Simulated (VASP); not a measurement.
Input of a VASP 6.6.1 run:

File INCAR:

```
SYSTEM = Hf3Cu4Si4
PREC = Accurate ; ENCUT = 520
EDIFF = 1E-6 ; ISMEAR = -1
SIGMA = 0.0991 ; LREAL = .False.
LASPH = .True. ; NELM = 120
ALGO = Normal ; ISIF = 2
LWAVE = .False. ; LCHARG = .True.
GGA = PE ; LELF = .True.
LVHAR = .True. ; ISYM = 0
NBANDS = 107 ; GGA_COMPAT = .False.
```

File KPOINTS:

```
Automatic mesh
0
Gamma
  1 1 1
  0.25 0.25 0.25
```

The input POSCAR:

```
Hf3Cu4Si4
1.0
    6.5107950000     -0.1286480000     -0.1174580000
   -0.1286480000      7.4990450000     -0.2413170000
   -0.1174580000     -0.2413170000      6.9664380000
Hf Si Cu
6 8 8
Direct
    0.4517945105      0.5986614914      0.4745086477
    0.8612176170      0.3485206447      0.9414673403
    0.8056707152      0.8908096330      0.9110489434
    0.2488345845      0.7359342540      0.0987374120
    0.6003245996      0.1184328497      0.6408695214
    0.8513794782      0.7697094542      0.4680878962
    0.8523430301      0.3969729475      0.5467653381
    0.6796345124      0.6607506555      0.1433851671
    0.3300798106      0.2143904717      0.3533099096
    0.3574170037      0.3820797967      0.7555895619
    0.1667476575      0.0997539049      0.9478083576
    0.6773560981      0.5782547181      0.7770469767
    0.5312249050      0.1500982069     -0.0032895055
    0.2532998815      0.9016697839      0.4687683067
    0.3970115185      0.4278587380      0.1190931099
    0.1395353994      0.5924079139      0.6722512494
    0.0254972316      0.0888287080      0.6366327715
    0.7376089069      0.2436505245      0.2868108610
    0.0182186549      0.0464825524      0.2782189344
    0.6019542327      0.9377076658      0.3065129039
    0.1004183028      0.4286344646      0.3358052876
    0.4174974299      0.8364151497      0.7955868706
```

Potentials or basis: VASP PAW PBE potentials, release 64 (Hf_pv, Si, Cu).

The run is started by

```sh
$ cat potpaw_PBE.64/Hf_pv/POTCAR potpaw_PBE.64/Si/POTCAR potpaw_PBE.64/Cu/POTCAR > POTCAR
$ mpirun -np 1 vasp_std > vasp.out
```

**Question.** Estimate the largest force.

**Answer.** 3.688 eV/Å.

**Question.** What does it give for the pressure?

**Answer.** 7.9 GPa.

Forces on the atoms (eV/Å):
```
Hf   0.638 -0.461 -0.921
Hf   2.770 -0.555  0.855
Hf   1.188  0.769  1.376
Hf  -0.711  1.119  0.004
Hf  -0.792  0.361 -2.896
Hf   2.780 -1.539  1.872
Si  -0.533  0.549  1.365
Si  -0.840 -1.187 -0.545
Si   1.191 -1.164  0.780
Si   0.129 -0.646  0.869
Si   0.529 -0.466  0.974
Si  -0.256  0.975 -0.630
Si  -0.916 -1.175  1.683
Si   0.285  0.929  0.428
Cu   0.509 -0.618 -0.551
Cu  -1.758  0.664  1.168
Cu   0.052  0.572  0.097
Cu  -1.136  0.007 -0.957
Cu   0.030  0.276 -0.894
Cu  -1.434  0.537 -1.831
Cu  -0.928  0.621 -1.121
Cu  -0.797  0.433 -1.123
```

Caveat: the k points lie up to 0.97 Å⁻¹ apart, too coarse for converged energies, forces and pressures; the atoms stand as in a frame of molecular dynamics.

Run time: the PBE single point behind this (22 atoms in its input) took 2.9 min of wall time on one MPI rank of Intel Xeon (Emerald Rapids). The host was shared with other jobs.
